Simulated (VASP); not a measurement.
Wanted: the native input for a VASP 6.6.1 run.

```yaml
Task: single point
Functional: PBE
Dispersion: D3(BJ)
Potentials_or_basis: VASP PAW PBE potentials, release 64 (Hf_pv, S, O, C)
Cutoff: 520 eV
k_mesh: 9 × 9 × 1
Occupations: gaussian, width 0.05 eV
Spin: no spin polarisation
Dipole_correction: yes
Further_INCAR_settings: ALGO = Normal; EDIFF = 1e-06; NBANDS = 24; NELMDL = -8
```

The structure of HfCS2O lies in POSCAR:

```
HfCS2O
1.0
    3.5128933307      0.0000000000      0.0000000000
   -1.7564466654      3.0422548652      0.0000000000
    0.0000000000      0.0000000000     22.0900026297
Hf S O C
1 2 1 1
Direct
    0.0000000000      0.0000000000      0.2521503238
    0.3333333333      0.6666666667      0.3232232585
    0.3333333333      0.6666666667      0.1810773890
    0.6666666667      0.8333333333      0.4816659739
    0.6666666667      0.8333333333      0.5337257232
```

One way to write it, as run:

INCAR

```
ALGO     = Normal         # electronic algorithm
DIPOL    = 0.5 0.5 0.354
EDIFF    = 1E-6           # SCF threshold, eV
ENCUT    = 520            # plane-wave cutoff, eV
GGA      = PE             # functional
GGA_COMPAT= False        
IDIPOL   = 3            
ISIF     = 2              # what is computed and relaxed
ISMEAR   = 0              # smearing method
IVDW     = 12             # dispersion correction
LASPH    = True           # aspherical terms in the spheres
LCHARG   = False          # write CHGCAR
LDIPOL   = True         
LREAL    = False          # projectors in reciprocal space
LWAVE    = False          # write WAVECAR
NBANDS   = 24             # bands
NELM     = 120            # most SCF steps
NELMDL   = -8           
PREC     = Accurate       # precision mode
SIGMA    = 0.05           # smearing width, eV
```

KPOINTS

```
k-points
0
Gamma
  9 9 1
```

Potentials or basis: VASP PAW PBE potentials, release 64 (Hf_pv, S, O, C).

Launch:

```sh
$ cat potpaw_PBE.64/Hf_pv/POTCAR potpaw_PBE.64/S/POTCAR potpaw_PBE.64/O/POTCAR potpaw_PBE.64/C/POTCAR > POTCAR
$ mpirun -np 1 vasp_std > vasp.out
```

Results of the run:

| Quantity | Value |
| --- | --- |
| Largest force | 0.733 eV/Å |
| Band gap on the k mesh | 1.10 eV (least direct gap 1.42 eV) |
| Dispersion energy per atom | -0.171 eV |

Caveat: spin-orbit coupling is left out, which moves the levels of the heavy elements.

Run time: 6.5 min on 1 thread of Intel Xeon 8259CL (shared host), peak memory 0.47 GiB.
